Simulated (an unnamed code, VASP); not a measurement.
# SiNi3: VASP beside the unnamed code

```xyz
4
Lattice="3.4612 0.0000 0.0130 0.0000 3.4612 0.0000 0.0130 0.0000 3.4612" Properties=species:S:1:pos:R:3 pbc="T T T"
Si    0.0000    0.0000    0.0000
Ni    0.0065    1.7306    1.7306
Ni    1.7371    0.0000    1.7371
Ni    1.7306    1.7306    0.0065
```

Change from the starting cell: strain +0.0075 x Voigt [0, 0, 0, 0, 1, 0], atoms carried along.

Alike in both runs: task single point; functional PBEsol; k mesh 14 × 14 × 14; occupations gaussian, width 0.15 eV; no spin polarisation.

```csv
,VASP,unnamed code
version,VASP 6.6.1,unnamed code
potentials or method,"VASP PAW PBE potentials, release 64 (Si, Ni)","scalar-relativistic, plane waves, PAW"
plane-wave cutoff (eV),520,420
valence electrons in the cell,34,58
```

```tsv
	VASP	unnamed code	unnamed code less VASP
gap on the k mesh at the Fermi level (eV)	none	none	-
pressure (GPa)	0.3	0.0	-0.29
traceless stress, the component that is largest in VASP (GPa)	-1.10	-1.11	-0.004
```

VASP's potentials were made for PBE, not for PBEsol. A gap of «none» marks a metal or a gap that the smearing closes. With one functional, cell and mesh, what is left measures potentials, basis and numerics. VASP's potentials hold 34 valence electrons a cell and the unnamed code's 58, so a difference there can come from the potentials and not from the codes.

How long it took:

|  | VASP | unnamed code |
| --- | --- | --- |
| wall time | not given | 30 s |
| run on | 1 core | 1 thread |
| processor | Intel Xeon 8259CL | Intel Xeon Platinum 8259CL (Skylake/Cascade Lake) |
| launch command | `mpirun -np 1 vasp_std > vasp.out` | `dft run input.yaml --threads 1 --pin off --max-ram 2560MiB --backend cpu --events-out ev --progress --plain --runs-dir out` |

Each run was timed once on a host shared with other jobs, which can slow it. A run may also have computed things that aren't shown. The unnamed code was a development build. These times show the scale of the cost.
